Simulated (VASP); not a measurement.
Set up this calculation in VASP 6.6.1, as the native input.

```yaml
Task: single point
Functional: PBEsol
Potentials_or_basis: VASP PAW PBE potentials, release 64 (Ta_pv, N, O)
Cutoff: 520 eV
k_mesh: 4 × 4 × 3
Occupations: fermi-dirac, width 0.5 eV
Spin: no spin polarisation
Dipole_correction: no
Further_INCAR_settings: ALGO = Normal; EDIFF = 1e-06; NBANDS = 63
```

The structure of Ta6N6O (a cell with a defect) lies in POSCAR:

```
Ta6N6O
1.0
    5.1873400898     -0.0000000301      0.0000000000
   -2.5936700200      4.4923683102      0.0000000000
    0.0000000000      0.0000000000      5.8095354000
Ta N O
6 6 1
Direct
   -0.0046615023     -0.0047868732     -0.0114269518
    0.3412523332      0.6809446385      0.2486117873
    0.6810681163      0.3411276118      0.2486118995
   -0.0046608514     -0.0047861420      0.5086529424
    0.3330245293      0.6621854320      0.7486135166
    0.6623092582      0.3329002856      0.7486140064
    0.3967394865     -0.0073126799     -0.0084842292
    0.6115870808      0.6114627341     -0.0051206298
   -0.0071881376      0.3966149760     -0.0084840511
    0.3967401300     -0.0073124156      0.5057096853
    0.6115875878      0.6114629945      0.5023457927
   -0.0071882900      0.3966157518      0.5057100974
    0.2519508564      0.2518267307      0.2486129367
```

The input as run:

INCAR

```
ALGO = Normal
EDIFF = 1E-6
ENCUT = 520
GGA = PS
GGA_COMPAT = F
ISIF = 2
ISMEAR = -1
LASPH = T
LCHARG = T
LELF = T
LREAL = F
LVHAR = T
LWAVE = F
NBANDS = 63
NELM = 120
PREC = Accurate
SIGMA = 0.5
```

KPOINTS

```
k-points
0
Gamma
  4 4 3
```

Potentials or basis: VASP PAW PBE potentials, release 64 (Ta_pv, N, O).

Run with:

```bash
$ cat potpaw_PBE.64/Ta_pv/POTCAR potpaw_PBE.64/N/POTCAR potpaw_PBE.64/O/POTCAR > POTCAR
$ mpirun -np 1 vasp_std > vasp.out
```

Results of the run:

| Property | Result |
| --- | --- |
| Pressure | 14.7 GPa |
| Largest force | 0.066 eV/Å |
| Band gap on the k mesh | 0.30 eV |

Caveat: so wide a smearing shifts energies and pressures; the PAW data sets were made with another functional, which shifts forces and pressure a little; spin-orbit coupling is left out, which moves the levels of the heavy elements.

Wall time 3.2 min on 1 thread of Oxide Virtual Turin-like Processor, on a shared host, peak memory 0.28 GiB.
